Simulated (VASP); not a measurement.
Wanted: the native input for a VASP 6.6.1 run.

```yaml
Task: single point
Functional: r2SCAN
Potentials_or_basis: VASP PAW PBE potentials, release 64 (Rh_pv)
Cutoff: 550 eV
k_mesh: 12 × 12 × 6
Occupations: methfessel-paxton, width 0.15 eV
Spin: no spin polarisation
Dipole_correction: no
Further_INCAR_settings: ALGO = Normal; EDIFF = 1e-06; NBANDS = 22
```

Rh:

```
CELL_PARAMETERS angstrom
2.73098 0.00000 0.00000
-1.36549 2.36510 0.00000
0.00000 0.00000 4.42849
ATOMIC_POSITIONS crystal
Rh 0.66667 0.33333 0.75000
Rh 0.33333 0.66667 0.25000
```

This isn't the form of Rh at room conditions, which is fcc.

One way to write it, as run:

POSCAR

```
Rh
1.0
    2.7309790400      0.0000000000      0.0000000000
   -1.3654895200      2.3650972300      0.0000000000
    0.0000000000      0.0000000000      4.4284890000
Rh
2
Direct
    0.6666666667      0.3333333333      0.7500000000
    0.3333333333      0.6666666667      0.2500000000
```

INCAR.step1

```
SYSTEM = Rh
PREC     = Accurate       ! precision mode
ENCUT    = 550            ! plane-wave cutoff, eV
ISMEAR   = 1              ! smearing method
SIGMA    = 0.15           ! smearing width, eV
LREAL    = .FALSE.        ! projectors in reciprocal space
LASPH    = .TRUE.         ! aspherical terms in the spheres
NELM     = 120            ! most SCF steps
NBANDS   = 22             ! bands
GGA      = PE             ! functional
ALGO     = Normal         ! electronic algorithm
EDIFF    = 1E-5           ! SCF threshold, eV
LWAVE    = .TRUE.         ! write WAVECAR
LCHARG   = .FALSE.        ! write CHGCAR
GGA_COMPAT= .FALSE.
```

INCAR.step2

```
SYSTEM = Rh
PREC     = Accurate       ! precision mode
ENCUT    = 550            ! plane-wave cutoff, eV
EDIFF    = 1E-6           ! SCF threshold, eV
ISMEAR   = 1              ! smearing method
SIGMA    = 0.15           ! smearing width, eV
LREAL    = .FALSE.        ! projectors in reciprocal space
LASPH    = .TRUE.         ! aspherical terms in the spheres
NELM     = 120            ! most SCF steps
ALGO     = Normal         ! electronic algorithm
ISIF     = 2              ! what is computed and relaxed
LWAVE    = .FALSE.        ! write WAVECAR
LCHARG   = .TRUE.         ! write CHGCAR
METAGGA  = R2SCAN         ! meta-GGA
LMIXTAU  = .TRUE.       
LELF     = .TRUE.         ! ELF
LVHAR    = .TRUE.       
NBANDS   = 22             ! bands
ISTART   = 1            
GGA_COMPAT= .FALSE.
```

KPOINTS

```
regular mesh
0
G
  12 12 6
  0 0 0
```

Potentials or basis: VASP PAW PBE potentials, release 64 (Rh_pv).

The run is started by

```console
$ cat potpaw_PBE.64/Rh_pv/POTCAR > POTCAR
$ cp INCAR.step1 INCAR
$ mpirun -np 1 vasp_std > vasp.out
$ cp INCAR.step2 INCAR
$ mpirun -np 1 vasp_std > vasp.out
```

It gave:

```yaml
Pressure: -8.9 GPa
Band_gap_on_the_k_mesh: zero (bands 15 and 16 overlap by 2.31 eV)
```

Caveat: the cell stands under tension; the PAW data sets were made with another functional, which shifts forces and pressure a little.

Wall time 3.4 min on 1 thread of Intel Xeon 8259CL (shared host), peak memory 0.19 GiB.
